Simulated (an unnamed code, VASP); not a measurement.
One calculation of InP, two programs

INCAR

```
SYSTEM = InP
ALGO = Normal
EDIFF = 1E-6
ENCUT = 500
GGA = CA
GGA_COMPAT = .False.
ISIF = 2
ISMEAR = 0
LASPH = .True.
LCHARG = .False.
LREAL = .False.
LWAVE = .False.
NBANDS = 16
NELM = 120
PREC = Accurate
SIGMA = 0.01
```

File KPOINTS:

```
k-points
0
Gamma
  8 8 8
  0 0 0
```

POSCAR

```
InP
1.0
    0.0000000000      2.9136593883      2.8990910914
    2.9136593883      0.0000000000      2.8990910914
    2.9136593883      2.9136593883      0.0000000000
In P
1 1
Direct
    0.0000000000      0.0000000000      0.0000000000
    0.7500000000      0.7500000000      0.7500000000
```

Input for the unnamed code:

```yaml
crystal:
  lattice:
    - [0.0, 2.91365938834, 2.8990910914]
    - [2.91365938834, 0.0, 2.8990910914]
    - [2.91365938834, 2.91365938834, 0.0]
  atoms:
    - { symbol: In, position: [0.0, 0.0, 0.0] }
    - { symbol: P, position: [0.75, 0.75, 0.75] }
kpoints:
  mp_grid: { grid: [8, 8, 8] }
scf:
  occupations: { method: fixed }
  convergence: { dr2_threshold: 1.0e-10 }
hamiltonian:
  xc: lda
  pseudopotentials: { kind: paw }
output:
  forces: true
  stress: true
  eigenstates:
    kpoints:
      - [0.0, 0.0, 0.0]
      - [0.0, -0.5, 0.0]
      - [-0.5, 0.0, 0.0]
      - [0.0, 0.0, -0.5]
      - [-0.5, -0.5, -0.5]
      - [0.5, 0.5, 0.0]
      - [0.5, 0.0, 0.5]
      - [0.0, 0.5, 0.5]
  eigenvalues: true
```

Change from the starting cell: z stretched by -0.5 %, x and y held, PAW files.

Alike in both runs: task single point; functional LDA; k mesh 8 × 8 × 8; no spin polarisation.

|  | VASP | unnamed code |
| --- | --- | --- |
| version | VASP 6.6.1 | unnamed code |
| potentials or method | VASP PAW LDA potentials, release 64 (In_d, P) | PAW with the unnamed code's default frozen-core files, scalar-relativistic |
| plane-wave cutoff (eV) | 500 | 420 |
| occupations | gaussian, width 0.01 eV | fixed |
| valence electrons in the cell | 18 | 18 |

|  | VASP | unnamed code | unnamed code less VASP |
| --- | --- | --- | --- |
| gap on the k mesh at the Fermi level (eV) | 0.61 | 0.59 | -0.029 |
| pressure (GPa) | 0.4 | 0.3 | -0.02 |
| traceless stress, the component that is largest in VASP (GPa) | 0.14 | 0.15 | 0.000 |

LDA's correlation is that of Perdew and Zunger in VASP and of Perdew and Wang (1992) in the unnamed code.

Time and hardware:

|  | unnamed code | VASP |
| --- | --- | --- |
| wall time | 5.7 s | not given |
| run on | 1 thread | 1 core |
| processor | Arm Neoverse V2 | Intel Xeon Platinum 8259CL (Skylake/Cascade Lake) |
| launch command | `dft run input.yaml --threads 1 --pin off --max-ram 3072MiB --backend cpu --events-out ev --progress --plain --runs-dir out` | `mpirun -np 1 vasp_std > vasp.out` |

Each run was timed once on a shared host, so it is rough. A time includes anything else that the run computed. The unnamed code was a development build. These times show the scale of the cost.
